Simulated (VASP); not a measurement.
# Ta5Si (P6/mmm) in VASP: relaxation of cell and atoms with PBE

Aim: the relaxation of cell and atoms of Ta5Si with PBE.

Everything below comes from runs of VASP 6.6.1. Logs are shortened: lines on timing, memory, paths and dates and some standing lists are left out, and cuts for length are marked.

## Step 1: The cell of the first run

It takes space group P6/mmm (No. 191, hexagonal). The conventional cell has a = 3.622 Å, b = 3.622 Å, c = 9.387 Å, α = 90.00°, β = 90.00°, γ = 120.00°. Ta (site symmetry 3m) has 3 Ta at 2.09 Å and 3 Si at 2.73 Å within 2.8 Å. Within 4.7 Å of Ta (site symmetry 6/mmm) lie 18 Ta at 3.61 to 3.62 Å and 2 Si at 4.69 Å. Si (site symmetry 6/mmm) has 12 Ta at 2.73 Å and 6 Si at 3.62 Å within 3.7 Å.

The cell was generated, and may not be a known phase.

## Step 2: Relaxation of cell and atoms, PBE

Input file INCAR:

```
PREC = Accurate ; ENCUT = 500
EDIFF = 1E-7 ; ISMEAR = 0
SIGMA = 0.1 ; LREAL = F
LASPH = T ; NELM = 120
ALGO = Normal ; ISIF = 3
LWAVE = F ; LCHARG = F
GGA = PE ; IBRION = 2
NSW = 90 ; EDIFFG = -0.04
GGA_COMPAT = F ; NELMIN = 4
KPAR = 8
```

Input file KPOINTS:

```
Automatic mesh
0
Gamma
  6 6 2
```

Input file POSCAR:

```
Ta5Si
1.0
    3.6215747400      0.0000000000      0.0000000000
   -1.8107873700      3.1363757300      0.0000000000
    0.0000000000      0.0000000000      9.3866854200
Ta Si
5 1
Direct
    0.3333333300      0.6666666700      0.1862248900
    0.3333333300      0.6666666700      0.8137751100
    0.6666666700      0.3333333300      0.8137751100
    0.6666666700      0.3333333300      0.1862248900
    0.0000000000      0.0000000000      0.5000000000
    0.0000000000      0.0000000000      0.0000000000
```

Potentials or basis: VASP PAW PBE potentials, release 64 (Ta_pv, Si).

Command:

```console
> cat potpaw_PBE.64/Ta_pv/POTCAR potpaw_PBE.64/Si/POTCAR > POTCAR
> mpirun -np 8 vasp_std > vasp.out
```

OUTCAR:

```text
PREC = Accurate
   ENCUT = 500
   EDIFF = 1E-7
   ISMEAR = 0
   LREAL = F
   LASPH = T
   NELM = 120
   ISIF = 3
   GGA = PE
   IBRION = 2
   NSW = 90
   EDIFFG = -0.04
   NELMIN = 4

 ion  position               nearest neighbor table
   1  0.333  0.667  0.186-   4 2.09   4 2.09   4 2.09   6 2.73   6 2.73   6 2.73   2 3.50
   2  0.333  0.667  0.814-   3 2.09   3 2.09   3 2.09   6 2.73   6 2.73   6 2.73   1 3.50
   3  0.667  0.333  0.814-   2 2.09   2 2.09   2 2.09   6 2.73   6 2.73   6 2.73   4 3.50
   4  0.667  0.333  0.186-   1 2.09   1 2.09   1 2.09   6 2.73   6 2.73   6 2.73   3 3.50
   5  0.000  0.000  0.500-
   6  0.000  0.000  0.000-   1 2.73   2 2.73   3 2.73   4 2.73   3 2.73   4 2.73   1 2.73   2 2.73
                             3 2.73   4 2.73   1 2.73   2 2.73

  LATTYP: Found a hexagonal cell.
 ALAT       =     3.6215747400
 C/A-ratio  =     2.5918795259

  Lattice vectors:

 A1 = (   3.6215747400,   0.0000000000,   0.0000000000)
 A2 = (  -1.8107873700,   3.1363757300,   0.0000000000)
 A3 = (   0.0000000000,   0.0000000000,   9.3866854200)

Analysis of symmetry for initial positions (statically):
=====================================================================
 Subroutine PRICEL returns:
 Original cell was already a primitive cell.

 Routine SETGRP: Setting up the symmetry group for a
 hexagonal supercell.

 Subroutine GETGRP returns: Found 24 space group operations
 (whereof 24 operations were pure point group operations)
 out of a pool of 24 trial point group operations.

The static configuration has the point symmetry D_6h.

Analysis of symmetry for dynamics (positions and initial velocities):
=====================================================================
 Subroutine PRICEL returns:
 Original cell was already a primitive cell.

 Routine SETGRP: Setting up the symmetry group for a
 hexagonal supercell.

 Subroutine GETGRP returns: Found 24 space group operations
 (whereof 24 operations were pure point group operations)
 out of a pool of 24 trial point group operations.

The dynamic configuration has the point symmetry D_6h.

 Subroutine INISYM returns: Found 24 space group operations
 (whereof 24 operations are pure point group operations),
 and found     1 'primitive' translations

----------------------------------------------------------------------------------------

                                     Primitive cell

  volume of cell :     106.6198

  direct lattice vectors                    reciprocal lattice vectors
     3.621574740  0.000000000  0.000000000     0.276122977  0.159419675  0.000000000
    -1.810787370  3.136375730  0.000000000     0.000000000  0.318839350  0.000000000
     0.000000000  0.000000000  9.386685420     0.000000000  0.000000000  0.106533878

  length of vectors
     3.621574740  3.621574743  9.386685420     0.318839351  0.318839350  0.106533878

  position of ions in fractional coordinates (direct lattice)
     0.333333330  0.666666670  0.186224890
     0.333333330  0.666666670  0.813775110
     0.666666670  0.333333330  0.813775110
     0.666666670  0.333333330  0.186224890
     0.000000000  0.000000000  0.500000000
     0.000000000  0.000000000  0.000000000

  ion indices of the primitive-cell ions
   primitive index   ion index
                 1           1
                 2           2
                 3           3
                 4           4
                 5           5
                 6           6

----------------------------------------------------------------------------------------

 KPOINTS: Automatic mesh

Automatic generation of k-mesh.
 Grid dimensions read from file:
 generate k-points for:    6    6    2

 Generating k-lattice:

  Cartesian coordinates                     Fractional coordinates (reciprocal lattice)
     0.046020496  0.026569946  0.000000000     0.166666667  0.000000000  0.000000000
     0.000000000  0.053139892  0.000000000     0.000000000  0.166666667  0.000000000
     0.000000000  0.000000000  0.053266939     0.000000000  0.000000000  0.500000000

  Length of vectors
     0.053139892  0.053139892  0.053266939

  Shift w.r.t. Gamma in fractional coordinates (k-lattice)
     0.000000000  0.000000000  0.000000000

 Subroutine IBZKPT returns following result:
 ===========================================

 Found     14 irreducible k-points:

 Following reciprocal coordinates:
            Coordinates               Weight
  0.000000  0.000000  0.000000      1.000000
  0.166667 -0.000000  0.000000      6.000000
  0.333333  0.000000  0.000000      6.000000
  0.500000 -0.000000  0.000000      3.000000
  0.166667  0.166667  0.000000      6.000000
  0.333333  0.166667  0.000000     12.000000
  0.333333  0.333333  0.000000      2.000000
  0.000000  0.000000  0.500000      1.000000
  0.166667 -0.000000  0.500000      6.000000
  0.333333  0.000000  0.500000      6.000000
  0.500000 -0.000000  0.500000      3.000000
  0.166667  0.166667  0.500000      6.000000
  0.333333  0.166667  0.500000     12.000000
  0.333333  0.333333  0.500000      2.000000
   k-points           NKPTS =     14   k-points in BZ     NKDIM =     14   number of bands    NBANDS=     35
   number of dos      NEDOS =    301   number of ions     NIONS =      6
   total plane-waves  NPLWV =  54880
   dimension x,y,z NGX =    28 NGY =   28 NGZ =   70
   dimension x,y,z NGXF=    56 NGYF=   56 NGZF=  140
   ions per type =               5   1
   NGX,Y,Z   is equivalent  to a cutoff of  12.85, 12.85, 12.40 a.u.
   NGXF,Y,Z  is equivalent  to a cutoff of  25.71, 25.71, 24.80 a.u.
 SYSTEM =  unknown system
   PREC   = accura    normal or accurate (medium, high low for compatibility)
   ISTART =      0    job   : 0-new  1-cont  2-samecut
   ICHARG =      2    charge: 1-file 2-atom 10-const
   ISPIN  =      1    spin polarized calculation?
   LNONCOLLINEAR =      F non collinear calculations
   LSORBIT =      F    spin-orbit coupling
   LASPH  =      T    aspherical Exc in radial PAW
   ENCUT  =  500.0 eV  36.75 Ry    6.06 a.u.   6.60  6.60 17.11*2*pi/ulx,y,z
   NELM   =    120;   NELMIN=  4; NELMDL= -5     # of ELM steps
   EDIFF  = 0.1E-06   stopping-criterion for ELM
   LREAL  =      F    real-space projection
   EDIFFG = -.4E-01   stopping-criterion for IOM
   NSW    =     90    number of steps for IOM
   IBRION =      2    ionic relax: 0-MD 1-quasi-New 2-CG
   NFREE  =      1    steps in history (QN), initial steepest desc. (CG)
   ISIF   =      3    stress and relaxation
   ISYM   =      2    0-nonsym 1-usesym 2-fastsym
   POTIM  = 0.5000    time-step for ionic-motion
   TEBEG  =    0.0;   TEEND  =   0.0 temperature during run
   PSTRESS=    0.0 pullay stress
   NELECT =      59.0000    total number of electrons
   NUPDOWN=      -1.0000    fix difference up-down
   EMIN   =  10.00;   EMAX   =-10.00  energy-range for DOS
   EFERMI =   0.00;   METHOD = LEGACY
   ISMEAR =     0;   SIGMA  =   0.10  broadening in eV -4-tet -1-fermi 0-gaus
   EFERMI_NEDOS =   21; number of points for ismear=-14 and -15
   IALGO  =     38    algorithm
   IMIX   =      4    mixing-type and parameters
     AMIX     =   0.40;   BMIX     =  1.00
     AMIX_MAG =   1.60;   BMIX_MAG =  1.00
  volume/ion in A,a.u.               =      17.77       119.92
  Fermi-wavevector in a.u.,A,eV,Ry     =   1.344042  2.539871 24.578236  1.806449
  Thomas-Fermi vector in A             =   2.472068
   LORBIT       =      0    0 simple, 1 ext, 2 COOP (PROOUT), +10 PAW based schemes
   GGA     = PE    functional components
   LHFCALC =     F    Hartree Fock is set to
   AEXX    =    0.0000 exact exchange contribution
   IVDW    =     0    specifies the selected vdW correction
   LEPSILON=     F    determine dielectric tensor
   LRPA    =     F    only Hartree local field effects (RPA)
 conjugate gradient relaxation of ions
 non-spin polarized calculation
 Gauss-broadening in eV      SIGMA  =   0.10
  energy-cutoff  :      500.00
  volume of cell :      106.62
 maximum number of plane-waves:      2771
 NGX is ok and might be reduce to    28

--------------------------------------- Ionic step        1  -------------------------------------------

 number of electron      59.0000000 magnetization

 Free energy of the ion-electron system (eV)
  ---------------------------------------------------
  ext. energy  EPLUGINS =         0.00000000
  ---------------------------------------------------
  free energy    TOTEN  =       -41.94892157 eV

  energy without entropy =      -41.93679693  energy(sigma->0) =      -41.94285925

------------------------ aborting loop because EDIFF is reached ----------------------------------------

  FORCE on cell =-STRESS in cart. coord.  units (eV):
  Direction    XX          YY          ZZ          XY          YZ          ZX
  --------------------------------------------------------------------------------------
  -------------------------------------------------------------------------------------
  Total       74.6865694     74.6865696    -18.3649933      0.0000000      0.0000000      0.0000000
  in kB     1122.3163596   1122.3163621   -275.9710700      0.0000000      0.0000000      0.0000000
  external PRESSURE =     656.2205506 kB  Pullay stress =       0.0000000 kB
[... 27 lines left out ...]
--------------------------------------- Ionic step        2  -------------------------------------------

 number of electron      58.9999975 magnetization

 E-fermi :   1.0756     XC(G=0):  -8.7554

 val. band max:        1.0668547271   @ k =   0.3333   0.0000   0.0000
 cond. band min:       1.0820554261   @ k =   0.3333   0.1667   0.0000
 fundamental gap:      0.0152006990
 Fermi energy:         1.0756310613

 k-point     1 :       0.0000    0.0000    0.0000
  band No.  band energies     occupation
      1     -35.0264      2.00000
      2     -35.0264      2.00000
      3     -34.8783      2.00000
      4     -34.1801      2.00000
      5     -34.1801      2.00000
      6     -34.1762      2.00000
[... 594 lines left out ...]
  FREE ENERGIE OF THE ION-ELECTRON SYSTEM (eV)
  ---------------------------------------------------
  free  energy   TOTEN  =       -53.7968499331 eV

  energy  without entropy=      -53.7635054711  energy(sigma->0) =      -53.78017770

 E-fermi :   3.6303     XC(G=0): -10.6237

 val. band max:        3.6017750256   @ k =   0.0000   0.0000   0.0000
 cond. band min:       3.6826887475   @ k =   0.3333   0.1667   0.5000
 fundamental gap:      0.0809137219
 Fermi energy:         3.6303050965

 k-point     1 :       0.0000    0.0000    0.0000
  band No.  band energies     occupation
      1     -32.4124      2.00000
      2     -32.4124      2.00000
      3     -32.3220      2.00000
      4     -31.1593      2.00000
      5     -31.1593      2.00000
      6     -31.1484      2.00000
[... 521 lines left out ...]
     34       4.8416      0.00000
     35       4.8416      0.00000

[... ionic steps 4 to 28 ...]

--------------------------------------- Ionic step       29  -------------------------------------------

 number of electron      58.9999993 magnetization

------------------------ aborting loop because EDIFF is reached ----------------------------------------
[... 75 lines left out ...]
--------------------------------------- Ionic step       31  -------------------------------------------

 number of electron      58.9999993 magnetization

 Free energy of the ion-electron system (eV)
  ---------------------------------------------------
  ext. energy  EPLUGINS =         0.00000000
  ---------------------------------------------------
  free energy    TOTEN  =       -63.23722716 eV

  energy without entropy =      -63.22396570  energy(sigma->0) =      -63.23059643

 E-fermi :   6.6344     XC(G=0): -12.2948

 val. band max:        6.6150305388   @ k =   0.1667   0.1667   0.5000
 cond. band min:       6.7282611724   @ k =   0.1667   0.1667   0.0000
 fundamental gap:      0.1132306335
 Fermi energy:         6.6343968839

 k-point     1 :       0.0000    0.0000    0.0000
  band No.  band energies     occupation
      1     -28.4520      2.00000
      2     -28.2004      2.00000
      3     -28.1717      2.00000
      4     -28.1717      2.00000
      5     -28.0185      2.00000
      6     -28.0185      2.00000
[... 554 lines left out ...]
  FREE ENERGIE OF THE ION-ELECTRON SYSTEM (eV)
  ---------------------------------------------------
  free  energy   TOTEN  =       -63.2372271561 eV

  energy  without entropy=      -63.2239656955  energy(sigma->0) =      -63.23059643

 reached required accuracy - stopping structural energy minimisation
```

It took 11 min on 8 MPI ranks of Intel Xeon Platinum 8259CL at 2.50GHz (Skylake/Cascade Lake), shared host; peak memory 0.28 GiB.

Results:

```
Free energy                  : -63.2372 eV
Pressure after relaxing      : -0.2 GPa
Largest force after relaxing : 0.015 eV/Å
Band gap on the k mesh       : zero (an odd number of electrons rules out a gap without spin polarisation)
```

Forces in eV/Å, atoms in the order of the input:
```
Ta   0.000  0.000  0.015
Ta   0.000  0.000 -0.015
Ta   0.000  0.000 -0.015
Ta   0.000  0.000  0.015
Ta   0.000  0.000  0.000
Si   0.000  0.000  0.000
```

Final structure:
```yaml
crystal:
  lattice:
    - [4.72869, 0.00000, 0.00000]
    - [-2.36435, 4.09517, 0.00000]
    - [0.00000, 0.00000, 5.50633]
  atoms:
    - { symbol: Ta, position: [0.33333, 0.66667, 0.25718] }
    - { symbol: Ta, position: [0.33333, 0.66667, 0.74282] }
    - { symbol: Ta, position: [0.66667, 0.33333, 0.74282] }
    - { symbol: Ta, position: [0.66667, 0.33333, 0.25718] }
    - { symbol: Ta, position: [0.00000, 0.00000, 0.50000] }
    - { symbol: Si, position: [0.00000, 0.00000, 0.00000] }
```

Caveat: a cell axis changed by over 15 % at a fixed basis, so the end point is rough; spin-orbit coupling is left out, which moves the levels of the heavy elements.

The gap in the log of VASP goes by the Fermi energy; the results here count the filled bands.